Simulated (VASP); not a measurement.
# NaI (Fm-3m) in VASP: further runs

NaI is run at these levels: PBEsol; tasks: elastic constants.

Program: VASP 6.6.1. These are calculated values, not measurements. Logs are shortened: lines on timing, memory, paths and dates and some standing lists are left out, and cuts for length are marked.

## 1. The cell of the first run

It takes space group Fm-3m (No. 225, cubic). Conventional cell: a = 6.207 Å, b = 6.207 Å, c = 6.207 Å, α = 90.00°, β = 90.00°, γ = 90.00°. Na (site symmetry m-3m) has 6 I at 3.10 Å within 4.1 Å. I (site symmetry m-3m) has 6 Na at 3.10 Å within 4.1 Å.

## 2. Elastic constants, PBEsol

Input file INCAR:

```
PREC = Accurate
ENCUT = 600
EDIFF = 1E-8
ISMEAR = 0
SIGMA = 0.01
LREAL = F
LASPH = T
NELM = 100
ALGO = Normal
ISIF = 3
LWAVE = F
LCHARG = T
GGA = PS
NBANDS = 14
IBRION = 6
NFREE = 2
POTIM = 0.015
NSW = 1
```

Input file KPOINTS:

```
Automatic mesh
0
Gamma
  8 8 8
```

Input file POSCAR:

```
NaI
1.0
    0.0000000000      3.1033647167      3.1033647167
    3.1033647167      0.0000000000      3.1033647167
    3.1033647167      3.1033647167      0.0000000000
Na I
1 1
Direct
    0.0000000000      0.0000000000      0.0000000000
    0.5000000000      0.5000000000      0.5000000000
```

Potentials or basis: VASP PAW PBE potentials, release 64 (Na_pv, I).

Command:

```bash
$ cat potpaw_PBE.64/Na_pv/POTCAR potpaw_PBE.64/I/POTCAR > POTCAR
$ mpirun -np 1 vasp_std > vasp.out
```

OUTCAR:

```text
PREC = Accurate
   ENCUT = 600
   EDIFF = 1E-8
   ISMEAR = 0
   LREAL = F
   LASPH = T
   NELM = 100
   ISIF = 3
   GGA = PS
   IBRION = 6
   NFREE = 2
   POTIM = 0.015
   NSW = 1

 ion  position               nearest neighbor table
   1  0.000  0.000  0.000-   2 3.10   2 3.10   2 3.10   2 3.10   2 3.10   2 3.10
   2  0.500  0.500  0.500-   1 3.10   1 3.10   1 3.10   1 3.10   1 3.10   1 3.10

  LATTYP: Found a face centered cubic cell.
 ALAT       =     6.2067294334

  Lattice vectors:

 A1 = (   0.0000000000,   3.1033647167,   3.1033647167)
 A2 = (   3.1033647167,   0.0000000000,   3.1033647167)
 A3 = (   3.1033647167,   3.1033647167,   0.0000000000)

Analysis of symmetry for initial positions (statically):
=====================================================================
 Subroutine PRICEL returns:
 Original cell was already a primitive cell.

 Routine SETGRP: Setting up the symmetry group for a
 face centered cubic supercell.

 Subroutine GETGRP returns: Found 48 space group operations
 (whereof 48 operations were pure point group operations)
 out of a pool of 48 trial point group operations.

The static configuration has the point symmetry O_h .

Analysis of symmetry for dynamics (positions and initial velocities):
=====================================================================
 Subroutine PRICEL returns:
 Original cell was already a primitive cell.

 Routine SETGRP: Setting up the symmetry group for a
 face centered cubic supercell.

 Subroutine GETGRP returns: Found 48 space group operations
 (whereof 48 operations were pure point group operations)
 out of a pool of 48 trial point group operations.

The dynamic configuration has the point symmetry O_h .

 Subroutine INISYM returns: Found 48 space group operations
 (whereof 48 operations are pure point group operations),
 and found     1 'primitive' translations

----------------------------------------------------------------------------------------

                                     Primitive cell

  volume of cell :      59.7762

  direct lattice vectors                    reciprocal lattice vectors
     0.000000000  3.103364717  3.103364717    -0.161115449  0.161115449  0.161115449
     3.103364717  0.000000000  3.103364717     0.161115449 -0.161115449  0.161115449
     3.103364717  3.103364717  0.000000000     0.161115449  0.161115449 -0.161115449

  length of vectors
     4.388820471  4.388820471  4.388820471     0.279060144  0.279060144  0.279060144

  position of ions in fractional coordinates (direct lattice)
     0.000000000  0.000000000  0.000000000
     0.500000000  0.500000000  0.500000000

  ion indices of the primitive-cell ions
   primitive index   ion index
                 1           1
                 2           2

----------------------------------------------------------------------------------------

 KPOINTS: Automatic mesh

Automatic generation of k-mesh.
 Grid dimensions read from file:
 generate k-points for:    8    8    8

 Generating k-lattice:

  Cartesian coordinates                     Fractional coordinates (reciprocal lattice)
    -0.020139431  0.020139431  0.020139431     0.125000000  0.000000000  0.000000000
     0.020139431 -0.020139431  0.020139431     0.000000000  0.125000000  0.000000000
     0.020139431  0.020139431 -0.020139431     0.000000000  0.000000000  0.125000000

  Length of vectors
     0.034882518  0.034882518  0.034882518

  Shift w.r.t. Gamma in fractional coordinates (k-lattice)
     0.000000000  0.000000000  0.000000000

 Subroutine IBZKPT returns following result:
 ===========================================

 Found     29 irreducible k-points:

 Following reciprocal coordinates:
            Coordinates               Weight
  0.000000  0.000000  0.000000      1.000000
  0.125000  0.000000  0.000000      8.000000
  0.250000  0.000000  0.000000      8.000000
  0.375000  0.000000  0.000000      8.000000
  0.500000  0.000000  0.000000      4.000000
  0.125000  0.125000  0.000000      6.000000
[... 16 lines left out ...]
  0.500000  0.250000  0.125000     48.000000
 -0.375000  0.250000  0.125000     24.000000
 [... further k-points ...]
   k-points           NKPTS =     29   k-points in BZ     NKDIM =     29   number of bands    NBANDS=     14
   number of dos      NEDOS =    301   number of ions     NIONS =      2
   total plane-waves  NPLWV =  46656
   dimension x,y,z NGX =    36 NGY =   36 NGZ =   36
[... 36 lines left out ...]
  Fermi-wavevector in a.u.,A,eV,Ry     =   1.009117  1.906954 13.855035  1.018316
  Thomas-Fermi vector in A             =   2.142025
   LORBIT       =      0    0 simple, 1 ext, 2 COOP (PROOUT), +10 PAW based schemes
   GGA     = PS    functional components
   LHFCALC =     F    Hartree Fock is set to
   AEXX    =    0.0000 exact exchange contribution
   IVDW    =     0    specifies the selected vdW correction
   LEPSILON=     F    determine dielectric tensor
   LRPA    =     F    only Hartree local field effects (RPA)
 finite differences with symmetry
 non-spin polarized calculation
 Gauss-broadening in eV      SIGMA  =   0.01
  energy-cutoff  :      600.00
  volume of cell :       59.78
 maximum number of plane-waves:      2012
   NGX = 17   NGY = 17   NGZ = 17

--------------------------------------- Ionic step        1  -------------------------------------------

 number of electron      13.9999998 magnetization

 Free energy of the ion-electron system (eV)
  ---------------------------------------------------
  ext. energy  EPLUGINS =         0.00000000
  ---------------------------------------------------
  free energy    TOTEN  =        -5.63469872 eV

  energy without entropy =       -5.63469872  energy(sigma->0) =       -5.63469872

------------------------ aborting loop because EDIFF is reached ----------------------------------------

  FORCE on cell =-STRESS in cart. coord.  units (eV):
  Direction    XX          YY          ZZ          XY          YZ          ZX
  --------------------------------------------------------------------------------------
  -------------------------------------------------------------------------------------
  Total        0.7633633      0.7633633      0.7633633      0.0000000      0.0000000     -0.0000000
  in kB       20.4603661     20.4603661     20.4603661      0.0000000      0.0000000     -0.0000000
  external PRESSURE =      20.4603661 kB  Pullay stress =       0.0000000 kB
[... 89 lines left out ...]
  FREE ENERGIE OF THE ION-ELECTRON SYSTEM (eV)
  ---------------------------------------------------
  free  energy   TOTEN  =        -5.6207074348 eV

  energy  without entropy=       -5.6207074348  energy(sigma->0) =       -5.62070743

[... ionic steps 4 to 14 ...]

--------------------------------------- Ionic step       15  -------------------------------------------

 number of electron      13.9999999 magnetization

------------------------ aborting loop because EDIFF is reached ----------------------------------------
[... 67 lines left out ...]
--------------------------------------- Ionic step       17  -------------------------------------------

 number of electron      13.9999997 magnetization

 Free energy of the ion-electron system (eV)
  ---------------------------------------------------
  ext. energy  EPLUGINS =         0.00000000
  ---------------------------------------------------
  free energy    TOTEN  =        -5.63451866 eV

  energy without entropy =       -5.63451866  energy(sigma->0) =       -5.63451866

 E-fermi :   1.8205     XC(G=0):  -8.3689

 val. band max:        1.6652088747   @ k =   0.0000   0.0000   0.0000
 cond. band min:       5.5291244875   @ k =   0.0000   0.0000   0.0000
 fundamental gap:      3.8639156128
 Fermi energy:         1.8204735463

 k-point     1 :       0.0000    0.0000    0.0000
  band No.  band energies     occupation
      1     -20.4790      2.00000
      2     -20.4789      2.00000
      3     -20.4789      2.00000
      4      -9.7620      2.00000
      5       1.6651      2.00000
      6       1.6652      2.00000
      7       1.6652      2.00000
      8       5.5291      0.00000
      9       9.4876      0.00000
     10       9.4876      0.00000
     11       9.4877      0.00000
     12      11.5779      0.00000
     13      11.5782      0.00000
     14      11.9584      0.00000
[... 377 lines left out ...]
      1     -20.4877      2.00000
      2     -20.4820      2.00000
      3     -20.4804      2.00000
      4      -9.2413      2.00000
      5      -0.7227      2.00000
      6       0.4848      2.00000
      7       1.0305      2.00000
      8       7.8044      0.00000
      9       8.0704      0.00000
     10      10.1148      0.00000
     11      10.2922      0.00000
     12      12.3994      0.00000
     13      13.6643      0.00000
     14      14.6777      0.00000

 [... further k-points ...]
[... 5 lines left out ...]
  --------------------------------------------------------------------------------------
  -------------------------------------------------------------------------------------
  Total        0.7657910      0.7631311      0.7631311      0.0000000      0.0000000      0.0000000
  in kB       20.5254353     20.4541415     20.4541415      0.0000000      0.0000000      0.0000000
  external PRESSURE =      20.4779061 kB  Pullay stress =       0.0000000 kB
[... 17 lines left out ...]
  FREE ENERGIE OF THE ION-ELECTRON SYSTEM (eV)
  ---------------------------------------------------
  free  energy   TOTEN  =        -5.6345186571 eV

  energy  without entropy=       -5.6345186571  energy(sigma->0) =       -5.63451866

 INTERNAL STRAIN TENSORS FROM STRAINED CELLS
 ============================================

 INTERNAL STRAIN TENSOR FOR ION    1 for displacements in x,y,z  (eV/Angst):
          X           Y           Z          XY          YZ          ZX
  --------------------------------------------------------------------------------
  x     0.00000    -0.00000    -0.00000     0.00000     0.00000    -0.00000
  y    -0.00000     0.00000     0.00000    -0.00000    -0.00000    -0.00000
  z     0.00000     0.00000    -0.00000     0.00000     0.00000     0.00000

 INTERNAL STRAIN TENSORS FROM DISPLACED ATOMS
 ============================================

 INTERNAL STRAIN TENSOR FOR ION    1 for displacements in x,y,z  (eV/Angst):
          X           Y           Z          XY          YZ          ZX
  --------------------------------------------------------------------------------
  x     0.00000     0.00000     0.00000     0.00000     0.00000     0.00000
  y     0.00000     0.00000     0.00000     0.00000     0.00000     0.00000
  z     0.00000     0.00000     0.00000     0.00000     0.00000     0.00000

 INTERNAL STRAIN TENSOR FOR ION    2 for displacements in x,y,z  (eV/Angst):
          X           Y           Z          XY          YZ          ZX
  --------------------------------------------------------------------------------
  x     0.00000     0.00000     0.00000     0.00000     0.00000     0.00000
  y     0.00000     0.00000     0.00000     0.00000     0.00000     0.00000
  z     0.00000     0.00000     0.00000     0.00000     0.00000     0.00000

 Eigenvectors and eigenvalues of the dynamical matrix
 ----------------------------------------------------

   1 f  =    4.474794 THz    28.115958 2PiTHz  149.263051 cm-1    18.506251 meV
             X         Y         Z           dx          dy          dz
      0.000000  0.000000  0.000000     0.000000    0.919984    0.000000
      3.103365  3.103365  3.103365     0.000000   -0.391955    0.000000
[... 21 lines left out ...]
   6 f/i=    0.001573 THz     0.009886 2PiTHz    0.052485 cm-1     0.006507 meV
             X         Y         Z           dx          dy          dz
      0.000000  0.000000  0.000000     0.000000   -0.391955    0.000000
      3.103365  3.103365  3.103365     0.000000   -0.919984    0.000000

--------------------------------------------------------------------------------------------------------

 ELASTIC MODULI CONTR FROM IONIC RELAXATION (kBar)
 Direction    XX          YY          ZZ          XY          YZ          ZX
 --------------------------------------------------------------------------------
 XX           0.0000      0.0000      0.0000      0.0000      0.0000      0.0000
 YY           0.0000      0.0000      0.0000      0.0000      0.0000      0.0000
 ZZ           0.0000      0.0000      0.0000      0.0000      0.0000      0.0000
 XY           0.0000      0.0000      0.0000      0.0000      0.0000      0.0000
 YZ           0.0000      0.0000      0.0000      0.0000      0.0000      0.0000
 ZX           0.0000      0.0000      0.0000      0.0000      0.0000      0.0000
 --------------------------------------------------------------------------------

 TOTAL ELASTIC MODULI (kBar)
 Direction    XX          YY          ZZ          XY          YZ          ZX
 --------------------------------------------------------------------------------
 XX         553.2428     86.9439     86.9439      0.0000     -0.0000     -0.0000
 YY          86.9439    553.2428     86.9439     -0.0000      0.0000      0.0000
 ZZ          86.9439     86.9439    553.2428     -0.0000      0.0000      0.0000
 XY           0.0000     -0.0000     -0.0000     72.1084      0.0000     -0.0000
 YZ          -0.0000      0.0000      0.0000      0.0000     72.1084      0.0000
 ZX          -0.0000      0.0000      0.0000     -0.0000      0.0000     72.1084
 --------------------------------------------------------------------------------
```

Wall time 8.3 min (1 thread of Intel Xeon 6975P-C (Granite Rapids), shared host); peak memory 0.34 GiB.

Results:

| Property | Result |
| --- | --- |
| Elastic constants C11, C12, C44 | 57, 11, 7 GPa |
| Voigt bulk modulus | 26 GPa |
| Highest phonon frequency at Γ, LO-TO splitting left out | 149 cm⁻¹ |

Phonon frequencies in cm⁻¹ (negative: imaginary):
```
              q point        frequencies
(0.000, 0.000, 0.000)  0 0 0 149 149 149
```

Elastic tensor in Voigt notation (GPa, in the Cartesian axes of the cell as first typed):
```
57 11 11  0  0  0
11 57 11  0  0  0
11 11 57  0  0  0
 0  0  0  7  0  0
 0  0  0  0  7  0
 0  0  0  0  0  7
```

Clamped-ion elastic tensor (GPa):
```
57 11 11  0  0  0
11 57 11  0  0  0
11 11 57  0  0  0
 0  0  0  7  0  0
 0  0  0  0  7  0
 0  0  0  0  0  7
```

On the elastic constants: the cell is under a pressure of 2.0 GPa, the mean of the first three numbers on OUTCAR's first "in kB" line. By convention, VASP's IBRION = 6 tables give the curvature of the energy in logarithmic strain, while the moduli and stability follow from the slopes of stress against strain. In a stressed cell the two differ by the pressure in the nine constants of the upper-left block (C11, C12, …, C33). So 2.0 GPa was added to those nine, and the others, such as C44, are unchanged. That makes C11 57 GPa in place of 55, and the Voigt bulk modulus 26 GPa in place of 24. The table in the OUTCAR excerpt is as VASP printed it.

Caveat: the cell is under stress, which shifts elastic constants; the PAW data sets were made with another functional, which shifts forces and pressure a little; spin-orbit coupling is left out, which moves the levels of the heavy elements.

## 3. Elastic constants, PBEsol

This run uses another cell than the first one, of 31.09 Å³/atom.

Input file INCAR:

```
  PREC = Accurate
  ENCUT = 600
  EDIFF = 1E-8
  ISMEAR = 0
  SIGMA = 0.01
  LREAL = False
  LASPH = True
  NELM = 100
  ALGO = Normal
  ISIF = 3
  LWAVE = False
  LCHARG = False
  GGA = PS
  IBRION = 6
  NFREE = 2
  POTIM = 0.015
  NSW = 1
```

KPOINTS is that of step 2.

Input file POSCAR:

```
NaI
1.0
    0.0000000000      3.1445027019      3.1445027019
    3.1445027019      0.0000000000      3.1445027019
    3.1445027019      3.1445027019      0.0000000000
Na I
1 1
Direct
    0.0000000000      0.0000000000      0.0000000000
    0.5000000000      0.5000000000      0.5000000000
```

Potentials or basis: VASP PAW PBE potentials, release 64 (Na_pv, I).

Command:

```bash
$ cat potpaw_PBE.64/Na_pv/POTCAR potpaw_PBE.64/I/POTCAR > POTCAR
$ mpirun -np 1 vasp_std > vasp.out
```

It took 5.8 min on 1 thread of Intel Xeon 6975P-C (Granite Rapids), shared host; peak memory 0.37 GiB.

The run converged. Its results:

```yaml
Elastic_constants_C11_C12_C44: 48, 9, 7 GPa
Voigt_bulk_modulus: 22 GPa
Highest_phonon_frequency_at_Γ_LO-TO_splitting_left_out: 137 cm⁻¹
```

Phonon frequencies in cm⁻¹ (negative: imaginary):
```
              q point        frequencies
(0.000, 0.000, 0.000)  0 0 0 137 137 137
```

Elastic tensor in Voigt notation (GPa, in the Cartesian axes of the cell as first typed):
```
48  9  9  0  0  0
 9 48  9  0  0  0
 9  9 48  0  0  0
 0  0  0  7  0  0
 0  0  0  0  7  0
 0  0  0  0  0  7
```

Clamped-ion elastic tensor (GPa):
```
48  9  9  0  0  0
 9 48  9  0  0  0
 9  9 48  0  0  0
 0  0  0  7  0  0
 0  0  0  0  7  0
 0  0  0  0  0  7
```

On the elastic constants: here the cell is under a pressure of 1.1 GPa, so 1.1 GPa was added to the nine constants of the upper-left block (C11, C12, …, C33). That makes C11 48 GPa in place of 47, and the Voigt bulk modulus 22 GPa in place of 21.

Caveat: the cell is under stress, which shifts elastic constants; the PAW data sets were made with another functional, which shifts forces and pressure a little; spin-orbit coupling is left out, which moves the levels of the heavy elements.
